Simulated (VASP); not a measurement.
# Mg: single point with PBE

Mg:

```
Mg
1.0
     3.10932    0.00000    0.00000
    -1.55466    2.69275    0.00000
     0.00000    0.00000   11.71410
Mg
4
Direct
  0.66667 0.33333 0.00000
  0.00000 0.00000 0.76610
  0.00000 0.00000 0.50000
  0.00000 0.00000 0.23390
```

This cell differs from its parent crystal: atoms taken out, then relaxed in part.

- Program: VASP 6.6.1
- Task: single point
- Functional: PBE
- Potentials or basis: VASP PAW PBE potentials, release 64 (Mg)
- Cutoff: 520 eV
- k mesh: 6 × 6 × 2
- Occupations: gaussian, width 0.1 eV
- Spin: no spin polarisation

| Quantity | Value |
| --- | --- |
| Pressure | 0.0 GPa |
| Band gap on the k mesh | zero (bands 4 and 5 overlap by 2.80 eV) |

Forces in eV/Å, atoms in the order of the input:
```
Mg   0.000  0.000  0.000
Mg   0.000  0.000  0.002
Mg   0.000  0.000  0.000
Mg   0.000  0.000 -0.002
```

Levels at points of the mesh, in eV from the Fermi level:
| k point | band 1 | band 2 | band 3 | band 4 | band 5 | band 6 | band 7 | band 8 |
| --- | --- | --- | --- | --- | --- | --- | --- | --- |
| (0.00, 0.00, 0.00) | -6.69 | -5.54 | -5.47 | -2.47 | -2.11 | 2.84 | 2.88 | 9.23 |
| (0.50, 0.00, 0.00) | -1.71 | -1.59 | -0.79 | -0.52 | -0.35 | -0.22 | 2.16 | 2.50 |
| (0.00, 0.00, 0.50) | -6.57 | -6.16 | -4.35 | -3.98 | -0.04 | 0.16 | 6.06 | 6.07 |
| (0.50, 0.00, 0.50) | -1.61 | -1.46 | -1.29 | -0.89 | 0.27 | 0.89 | 0.99 | 1.20 |

Wall time 25 s on 1 thread of Intel Xeon 8259CL (shared host), peak memory 0.21 GiB.

Caveat: the k points lie up to 0.39 Å⁻¹ apart, too coarse for converged energies and pressures of a metal; the cell differs from its parent crystal (atoms taken out, then relaxed in part).
